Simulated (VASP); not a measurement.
PtSe2: single point with r2SCAN

The system is PtSe2, a slab with vacuum.

```
Pt Se
1.0
     3.62873    0.00000    0.00000
    -1.81437    3.14257    0.00000
     0.00000    0.00000   30.06206
Pt Se
1 2
Direct
  0.00000 0.00000 0.29938
  0.33333 0.66667 0.34458
  0.66667 0.33333 0.25418
```

This cell differs from its parent crystal: strain -2.0%.

```json
{
 "Program": "VASP 6.6.1",
 "Task": "single point",
 "Functional": "r2SCAN",
 "Potentials or basis": "VASP PAW PBE potentials, release 64 (Pt, Se)",
 "Cutoff": "520 eV",
 "k mesh": "12 × 12 × 1",
 "Occupations": "gaussian, width 0.01 eV",
 "Spin": "no spin polarisation",
 "Dipole correction": "yes",
 "Further INCAR settings": "ALGO = Normal; EDIFF = 1e-07; NBANDS = 18"
}
```

```json
{"Largest force": "0.013 eV/Å", "Band gap on the k mesh": "1.49 eV (least direct gap 1.84 eV)"}
```

Forces on the atoms (eV/Å):
```
Pt   0.000  0.000  0.000
Se   0.000  0.000  0.013
Se   0.000  0.000 -0.013
```

Levels at points of the mesh, in eV from the valence-band top:
| k point | band 7 | band 8 | band 9 | band 10 | band 11 | band 12 | band 13 | band 14 | band 15 | band 16 |
| --- | --- | --- | --- | --- | --- | --- | --- | --- | --- | --- |
| (0.00, 0.00, 0.00) | -3.24 | -1.61 | -0.95 | 0.00 | 0.00 | 3.13 | 3.13 | 5.18 | 5.71 | 5.86 |
| (0.50, 0.00, 0.00) | -2.65 | -2.57 | -2.15 | -1.86 | -1.79 | 2.62 | 2.82 | 4.97 | 6.62 | 8.07 |

Run time: 8.4 min on 1 thread of AMD EPYC 9R45 96-Core Processor (Zen 5), with other jobs on the host, peak memory 0.49 GiB.

Caveat: the cell differs from its parent crystal (strain -2.0%); the PAW data sets were made with another functional, which shifts forces and pressure a little; spin-orbit coupling is left out, which moves the levels of the heavy elements.
